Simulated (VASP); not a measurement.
# AlN (P6_3mc) in VASP: vibrations by perturbation theory with PBE

Aim: the vibrations by perturbation theory of AlN with PBE.

All numbers are computed with VASP 6.6.1; they aren't measurements. Logs are shortened: lines on timing, memory, paths and dates and some standing lists are left out, and cuts for length are marked.

**1. The cell of the first run**

The structure is hexagonal, space group P6_3mc (No. 186). The conventional cell has a = 3.130 Å, b = 3.130 Å, c = 5.017 Å, α = 90.00°, β = 90.00°, γ = 120.00°. Within 2.5 Å of Al (site symmetry 3m) lie 4 N at 1.90 to 1.91 Å. Within 2.5 Å of N (site symmetry 3m) lie 4 Al at 1.90 to 1.91 Å.

**2. Vibrations by perturbation theory, PBE**

INCAR

```
SYSTEM = AlN
PREC = Accurate
ENCUT = 600
EDIFF = 1E-8
ISMEAR = 0
SIGMA = 0.01
LREAL = .False.
LASPH = .True.
NELM = 120
ALGO = Normal
ISIF = 2
LWAVE = .False.
LCHARG = .False.
GGA = PE
IBRION = 8
NSW = 1
GGA_COMPAT = .False.
```

KPOINTS

```
regular mesh
0
Gamma
  8 8 4
  0 0 0
```

POSCAR

```
AlN
1.0
    3.1297804201      0.0000000000      0.0000000000
   -1.5648902101      2.7104693521      0.0000000000
    0.0000000000      0.0000000000      5.0171654391
Al N
2 2
Direct
    0.3333333333      0.6666666667      0.0002284216
    0.6666666667      0.3333333333      0.5002284216
    0.3333333333      0.6666666667      0.3817715784
    0.6666666667      0.3333333333      0.8817715784
```

Potentials or basis: VASP PAW PBE potentials, release 64 (Al, N).

Launch:

```bash
$ cat potpaw_PBE.64/Al/POTCAR potpaw_PBE.64/N/POTCAR > POTCAR
$ mpirun -np 1 vasp_std > vasp.out
```

OUTCAR:

```text
SYSTEM = AlN
   PREC = Accurate
   ENCUT = 600
   EDIFF = 1E-8
   ISMEAR = 0
   LREAL = .False.
   LASPH = .True.
   NELM = 120
   ISIF = 2
   GGA = PE
   IBRION = 8
   NSW = 1

 ion  position               nearest neighbor table
   1  0.333  0.667  0.000-   4 1.90   4 1.90   4 1.90   3 1.91   2 3.09   2 3.09   2 3.09   2 3.09
                             2 3.09   2 3.09
   2  0.667  0.333  0.500-   3 1.90   3 1.90   3 1.90   4 1.91   1 3.09   1 3.09   1 3.09   1 3.09
                             1 3.09   1 3.09
   3  0.333  0.667  0.382-   2 1.90   2 1.90   2 1.90   1 1.91
   4  0.667  0.333  0.882-   1 1.90   1 1.90   1 1.90   2 1.91

  LATTYP: Found a hexagonal cell.
 ALAT       =     3.1297804201
 C/A-ratio  =     1.6030407139

  Lattice vectors:

 A1 = (   3.1297804201,   0.0000000000,   0.0000000000)
 A2 = (  -1.5648902101,   2.7104693521,   0.0000000000)
 A3 = (   0.0000000000,   0.0000000000,   5.0171654391)

Analysis of symmetry for initial positions (statically):
=====================================================================
 Subroutine PRICEL returns:
 Original cell was already a primitive cell.

 Routine SETGRP: Setting up the symmetry group for a
 hexagonal supercell.

 Subroutine GETGRP returns: Found 12 space group operations
 (whereof  6 operations were pure point group operations)
 out of a pool of 24 trial point group operations.

The static configuration has the point symmetry C_3v.
 The point group associated with its full space group is C_6v.

Analysis of symmetry for dynamics (positions and initial velocities):
=====================================================================
 Subroutine PRICEL returns:
 Original cell was already a primitive cell.

 Routine SETGRP: Setting up the symmetry group for a
 hexagonal supercell.

 Subroutine GETGRP returns: Found 12 space group operations
 (whereof  6 operations were pure point group operations)
 out of a pool of 24 trial point group operations.

The dynamic configuration has the point symmetry C_3v.
 The point group associated with its full space group is C_6v.

 Subroutine INISYM returns: Found 12 space group operations
 (whereof  6 operations are pure point group operations),
 and found     1 'primitive' translations

----------------------------------------------------------------------------------------

                                     Primitive cell

  volume of cell :      42.5615

  direct lattice vectors                    reciprocal lattice vectors
     3.129780420  0.000000000  0.000000000     0.319511233  0.184469896  0.000000000
    -1.564890210  2.710469352  0.000000000     0.000000000  0.368939792  0.000000000
     0.000000000  0.000000000  5.017165439     0.000000000  0.000000000  0.199315732

  length of vectors
     3.129780420  3.129780420  5.017165439     0.368939792  0.368939792  0.199315732

  position of ions in fractional coordinates (direct lattice)
     0.333333333  0.666666667  0.000228422
     0.666666667  0.333333333  0.500228422
     0.333333333  0.666666667  0.381771578
     0.666666667  0.333333333  0.881771578

[... 144 lines left out ...]
      7       5.7658      2.00000
      8       5.9689      2.00000
      9      10.0158      0.00000
     10      12.4804      0.00000
     11      16.4287      0.00000
     12      16.9979      0.00000
[... 331 lines left out ...]
 k-point    24 :       0.3750    0.0000    0.5000
  band No.  band energies     occupation
      1      -7.0867      2.00000
      2      -7.0867      2.00000
      3       0.9412      2.00000
      4       0.9412      2.00000
      5       4.4956      2.00000
      6       4.4956      2.00000
      7       4.6433      2.00000
      8       4.6433      2.00000
      9      11.5638      0.00000
     10      11.5638      0.00000
     11      15.3288      0.00000
     12      15.3288      0.00000

 [... further k-points ...]

------------------------ aborting loop because EDIFF is reached ----------------------------------------

  FORCE on cell =-STRESS in cart. coord.  units (eV):
  Direction    XX          YY          ZZ          XY          YZ          ZX
  --------------------------------------------------------------------------------------
  -------------------------------------------------------------------------------------
  Total       -0.0864763     -0.0864763     -0.0716655      0.0000000     -0.0000000      0.0000000
  in kB       -3.2552972     -3.2552972     -2.6977620      0.0000000     -0.0000000      0.0000000
  external PRESSURE =      -3.0694521 kB  Pullay stress =       0.0000000 kB

 VOLUME and BASIS-vectors are now :
 -----------------------------------------------------------------------------
  energy-cutoff  :      600.00
  volume of cell :       42.56
      direct lattice vectors                 reciprocal lattice vectors
     3.129780420  0.000000000  0.000000000     0.319511233  0.184469896  0.000000000
    -1.564890210  2.710469352  0.000000000     0.000000000  0.368939792  0.000000000
     0.000000000  0.000000000  5.017165439     0.000000000  0.000000000  0.199315732

 POSITION                                       TOTAL-FORCE (eV/Angst)
 -----------------------------------------------------------------------------------
     -0.00000      1.80698      0.00115         0.000000      0.000000      0.000356
      1.56489      0.90349      2.50973         0.000000      0.000000      0.000356
     -0.00000      1.80698      1.91541        -0.000000     -0.000000     -0.000356
      1.56489      0.90349      4.42399         0.000000      0.000000     -0.000356
 -----------------------------------------------------------------------------------
    total drift:                               -0.000000      0.000000      0.000634

  FREE ENERGIE OF THE ION-ELECTRON SYSTEM (eV)
  ---------------------------------------------------
  free  energy   TOTEN  =       -29.7834667123 eV

  energy  without entropy=      -29.7834667123  energy(sigma->0) =      -29.78346671

[... ionic steps 2 to 9 ...]

--------------------------------------- Ionic step       10  -------------------------------------------

------------------------ aborting loop because EDIFF is reached ----------------------------------------

[... ionic steps 11 to 11 ...]

--------------------------------------- Ionic step       12  -------------------------------------------

 Free energy of the ion-electron system (eV)
  ---------------------------------------------------
  ---------------------------------------------------
  free energy    TOTEN  =        -0.25333667 eV

  energy without entropy =       -0.25333667

------------------------ aborting loop because EDIFF is reached ----------------------------------------

 INTERNAL STRAIN TENSOR  FOR ION    3  DIRECTION 3   (eV/Angst):
 -----------------------------------------------------------------------------
     5.04310 -0.00000  0.00000
    -0.00000  5.04310  0.00000
     0.00000 -0.00000-11.16856

 INTERNAL STRAIN TENSOR FOR ION    4 for displacements in x,y,z  (eV/Angst):
          X           Y           Z          XY          YZ          ZX
  --------------------------------------------------------------------------------
  x    -0.00000     0.00000     0.00000     9.78782    -0.00000     4.82742
  y     9.78782    -9.78782    -0.00000     0.00000     4.86885    -0.00000
  z     5.04310     5.04310   -11.16856    -0.00000     0.00000     0.00000

 SECOND DERIVATIVES (NOT SYMMETRIZED)
 ------------------------------------
               1X          1Y          1Z          2X          2Y          2Z          3X          3Y          3Z          4X          4Y          4Z
  1X   -14.940960    0.000000   -0.000000    0.643725   -0.000000    0.000000    1.488024   -0.000000    0.000000   12.809211   -0.000000   -0.000000
  1Y     0.000000  -14.940960    0.000000   -0.000000    0.643725    0.000000   -0.000000    1.488024    0.000000   -0.000000   12.809211   -0.000000
  1Z    -0.000000    0.000000  -20.238893    0.000000    0.000000    8.232729   -0.000000   -0.000000    5.941194    0.000000   -0.000000    6.064970
  2X     0.643725   -0.000000    0.000000  -14.940960    0.000000    0.000000   12.809211   -0.000000    0.000000    1.488024   -0.000000    0.000000
  2Y    -0.000000    0.643725   -0.000000    0.000000  -14.940960   -0.000000   -0.000000   12.809211    0.000000   -0.000000    1.488024   -0.000000
  2Z    -0.000000   -0.000000    8.232729    0.000000    0.000000  -20.238893   -0.000000    0.000000    6.064970    0.000000   -0.000000    5.941194
  3X     1.490042   -0.000000    0.000000   12.811774   -0.000000    0.000000  -15.005969    0.000000   -0.000000    0.704153   -0.000000   -0.000000
  3Y    -0.000000    1.490042   -0.000000   -0.000000   12.811774    0.000000    0.000000  -15.005969    0.000000   -0.000000    0.704153    0.000000
  3Z     0.000000    0.000000    5.901318    0.000000    0.000000    6.097711    0.000000   -0.000000  -18.893918    0.000000    0.000000    6.894889
  4X    12.811774   -0.000000   -0.000000    1.490042   -0.000000   -0.000000    0.704153   -0.000000    0.000000  -15.005969    0.000000    0.000000
  4Y    -0.000000   12.811774    0.000000   -0.000000    1.490042    0.000000   -0.000000    0.704153   -0.000000    0.000000  -15.005969    0.000000
  4Z    -0.000000   -0.000000    6.097711   -0.000000    0.000000    5.901318   -0.000000    0.000000    6.894889   -0.000000    0.000000  -18.893918

 Eigenvectors and eigenvalues of the dynamical matrix
 ----------------------------------------------------

   1 f  =   21.217636 THz   133.314337 2PiTHz  707.744144 cm-1    87.749051 meV
             X         Y         Z           dx          dy          dz
     -0.000000  1.806980  0.001146     0.000000   -0.000000   -0.007402
      1.564890  0.903490  2.509729     0.000000   -0.000000    0.007402
     -0.000000  1.806980  1.915411    -0.000000    0.000000   -0.707068
      1.564890  0.903490  4.423994    -0.000000    0.000000    0.707068
[... 71 lines left out ...]
  12 f/i=    0.002515 THz     0.015800 2PiTHz    0.083881 cm-1     0.010400 meV
             X         Y         Z           dx          dy          dz
     -0.000000  1.806980  0.001146     0.000000    0.000000    0.573685
      1.564890  0.903490  2.509729     0.000000    0.000000    0.573685
     -0.000000  1.806980  1.915411     0.000000    0.000000    0.413383
      1.564890  0.903490  4.423994     0.000000    0.000000    0.413383

--------------------------------------------------------------------------------------------------------

 ELASTIC MODULI CONTR FROM IONIC RELAXATION (kBar)
 Direction    XX          YY          ZZ          XY          YZ          ZX
 --------------------------------------------------------------------------------
 XX        -623.6897    304.0357    353.9381      0.0000      0.0000     -0.0000
 YY         304.0357   -623.6897    353.9381      0.0000     -0.0000      0.0000
 ZZ         353.9381    353.9381   -783.7986     -0.0000      0.0000      0.0000
 XY           0.0000      0.0000     -0.0000   -463.8627      0.0000      0.0000
 YZ           0.0000     -0.0000      0.0000      0.0000   -113.0289      0.0000
 ZX          -0.0000      0.0000      0.0000      0.0000      0.0000   -120.3285
 --------------------------------------------------------------------------------
```

Run time: 4.4 min. Hardware: 1 thread of Intel Xeon Platinum 8259CL at 2.50GHz (Skylake/Cascade Lake), shared host; peak memory 0.35 GiB.

What came out:

```
Highest phonon frequency at Γ, LO-TO splitting left out : 708 cm⁻¹
```

Phonon frequencies in cm⁻¹ (negative: imaginary):
| q point | frequencies |
| --- | --- |
| (0.000, 0.000, 0.000) | 0 0 0 237 237 536 595 637 637 650 650 708 |
